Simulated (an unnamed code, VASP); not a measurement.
# W5F: VASP beside the unnamed code

Contents of INCAR:

```
  ALGO = Normal
  AMIX = 0.1
  AMIX_MAG = 0.4
  BMIX = 1E-4
  BMIX_MAG = 1E-4
  DIPOL = 0.5 0.5 0.504
  EDIFF = 1E-6
  ENCUT = 640
  GGA = RE
  GGA_COMPAT = False
  IDIPOL = 3
  ISIF = 2
  ISMEAR = 0
  KPAR = 4
  LASPH = True
  LCHARG = True
  LDIPOL = True
  LREAL = False
  LVACPOTAV = True
  LVHAR = True
  LWAVE = False
  NBANDS = 48
  NELM = 300
  NELMDL = -8
  PREC = Accurate
  SIGMA = 0.1
```

File KPOINTS:

```
k-points
0
Gamma
  9 9 1
```

The input POSCAR:

```
W5F
1.0
    3.1543602768      0.0000000000      0.0000000000
    0.0000000000      3.1543602768      0.0000000000
    0.0000000000      0.0000000000     25.3087205537
W F
5 1
Direct
    0.5000000000      0.5000000000      0.3358526158
    0.0000000000      0.0000000000      0.3981702717
    0.5000000000      0.5000000000      0.4591284181
    0.0000000000      0.0000000000      0.5233039978
    0.5000000000      0.5000000000      0.5784891153
    0.5000000000      0.5000000000      0.7306858379
```

Input for the unnamed code:

```yaml
crystal:
  lattice:
    - [3.1543602768, 0.0, 0.0]
    - [0.0, 3.1543602768, 0.0]
    - [0.0, 0.0, 25.3087205537]
  atoms:
    - { symbol: W, position: [0.5, 0.5, 0.3358526158] }
    - { symbol: W, position: [0.0, 0.0, 0.3981702717] }
    - { symbol: W, position: [0.5, 0.5, 0.4591284181] }
    - { symbol: W, position: [0.0, 0.0, 0.5233039978] }
    - { symbol: W, position: [0.5, 0.5, 0.5784891153] }
    - { symbol: F, position: [0.5, 0.5, 0.7306858379] }
basis:
  xc_grid: 3
kpoints:
  mp_grid: { grid: [9, 9, 1] }
hamiltonian:
  xc: revpbe
scf:
  occupations: { method: gaussian, width: 0.1 }
output:
  forces: true
  eigenvalues: true
  stress: true
efield:
  axis: 3
  dipole_correction: true
  ramp_width: 0.04
```

Alike in both runs: task single point; functional revPBE; k mesh 9 × 9 × 1; occupations gaussian, width 0.1 eV; no spin polarisation.

|  | VASP | unnamed code |
| --- | --- | --- |
| version | VASP 6.6.1 | unnamed code |
| potentials or method | VASP PAW PBE potentials, release 64 (W_sv, F) | scalar-relativistic, plane waves, PAW |
| plane-wave cutoff (eV) | 640 | 420 |
| valence electrons in the cell | 77 | 77 |

```csv
,VASP,unnamed code,unnamed code less VASP
gap on the k mesh at the Fermi level (eV),none,none,-
rms of the force components (eV/Å),0.558,0.550,-0.0079
```

VASP's potentials were made for PBE, not for revPBE. Atom by atom the forces differ by 0.015 eV/Å (rms over components). A gap of «none» marks a metal or a gap that the smearing closes. With one functional, cell and mesh, what is left measures potentials, basis and numerics.

Spin-orbit coupling is off throughout.

Cost of the runs:

- unnamed code: 8.2 s of wall time on 2 threads of an AMD EPYC 9R45 (Zen 5), started by `dft run input.yaml --threads 2 --pin off --max-ram 5120MiB --backend cpu --events-out ev --progress --plain --runs-dir out`.

Each time is that of a single run on a host shared with other jobs, which can slow it. A time includes anything else that the run computed. The unnamed code was a development build.
